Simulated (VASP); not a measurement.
Crystal: Al2O3.

```
Al O
1.0
     4.61378    0.00000    0.00000
     0.00000    9.56328    0.00000
     0.00000    0.00000    3.11986
Al O
4 6
Direct
  0.98298 0.82457 0.00000
  0.01702 0.17543 0.00000
  0.48297 0.67543 0.50000
  0.51702 0.32457 0.50000
  0.50000 0.50000 0.50000
  0.12363 0.75305 0.50000
  0.37637 0.25305 0.00000
  0.62364 0.74695 0.00000
  0.00000 0.00000 0.00000
  0.87636 0.24695 0.50000
```

Base run:

| Property | Result |
| --- | --- |
| Program | VASP 6.6.1 |
| Functional | PBEsol |
| Potentials or basis | VASP PAW PBE potentials, release 64 (Al, O) |
| Cutoff | 520 eV |
| k mesh | 6 × 3 × 9 |
| Occupations | fermi-dirac, width 0.05 eV |
| Spin | no spin polarisation |

Its results: band gap on the k mesh 3.42 eV; pressure -2.4 GPa; largest force 0.172 eV/Å.

Task: The run is repeated on the same cell with these changes: functional from PBEsol to PBE; k mesh from 6 × 3 × 9 to 10 × 5 × 15. What comes out?

Result: Band gap on the k mesh 3.51 eV; pressure -0.1 GPa; largest force 0.191 eV/Å.

Several settings changed at once.

Caveats: the stress differs along the axes, from -6 to -0 GPa (at least some runs); the PAW data sets were made with another functional, which shifts forces and pressure a little (at least some runs).

A k mesh can miss the band edges.

Wall times with 10 atoms in the input: PBEsol single point, 76 s on one MPI rank of Intel Xeon 6975P-C (Granite Rapids); PBE single point, 5.6 min on one MPI rank of AMD EPYC 9R45 (Zen 5). Launch command: `mpirun -np 1 vasp_std > vasp.out`. This isn't a like-for-like benchmark. The hosts were shared with other jobs, which can slow a run.
